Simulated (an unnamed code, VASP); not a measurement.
**One calculation of Ti3PO6, two programs**

```xyz
10
Lattice="0.0000 4.0966 4.0966 4.0966 0.0000 4.0966 4.0966 4.0966 0.0000" Properties=species:S:1:pos:R:3 pbc="T T T"
Ti    6.1449    6.1449    6.1449
Ti    2.0483    2.0483    2.0483
Ti    4.0966    4.0966    4.0966
P     0.0000    0.0000    0.0000
O     1.8816    4.0966    4.0966
O     4.0966    4.0966    1.8816
O     6.3117    4.0966    4.0966
O     4.0966    1.8816    4.0966
O     4.0966    6.3117    4.0966
O     4.0966    4.0966    6.3117
```

Change from the starting cell: species swapped into the Rb3TbCl6 type (Fm-3m, No. 225).

Alike in both runs: task single point; functional PBE; k mesh 4 × 4 × 4; occupations gaussian, width 0.1 eV; collinear spin.

|  | VASP | unnamed code |
| --- | --- | --- |
| version | VASP 6.6.1 | unnamed code |
| potentials or method | VASP PAW PBE potentials, release 64 (Ti_sv, P, O) | scalar-relativistic, plane waves, PAW |
| plane-wave cutoff (eV) | 520 | 420 |
| valence electrons in the cell | 77 | 77 |

|  | VASP | unnamed code | unnamed code less VASP |
| --- | --- | --- | --- |
| gap on the k mesh at the Fermi level (eV) | none | none | - |
| rms of the force components (eV/Å) | 0.167 | 0.172 | +0.0048 |
| net moment per atom (μB) | 0.49 | 0.49 | 0.000 |
| size of the moment on the site where the two differ most (μB) | 0.87 | 0.75 | -0.120 |

Site moments also hang on the region over which each program counts them. Atom by atom the forces differ by 0.005 eV/Å (rms over components). A gap of «none» marks a metal or a gap that the smearing closes.

Time and hardware:

- unnamed code: 40 s of wall time on 1 thread of an Intel Xeon at 2.5 GHz (Skylake/Cascade Lake), started by `dft run input.yaml --threads 1 --pin off --max-ram 2560MiB --backend cpu --events-out ev --progress --plain --runs-dir out`.

Each run was timed once on a shared host, so it is rough. A run may also have computed things that aren't shown. The unnamed code was a development build. These times show the scale of the cost.
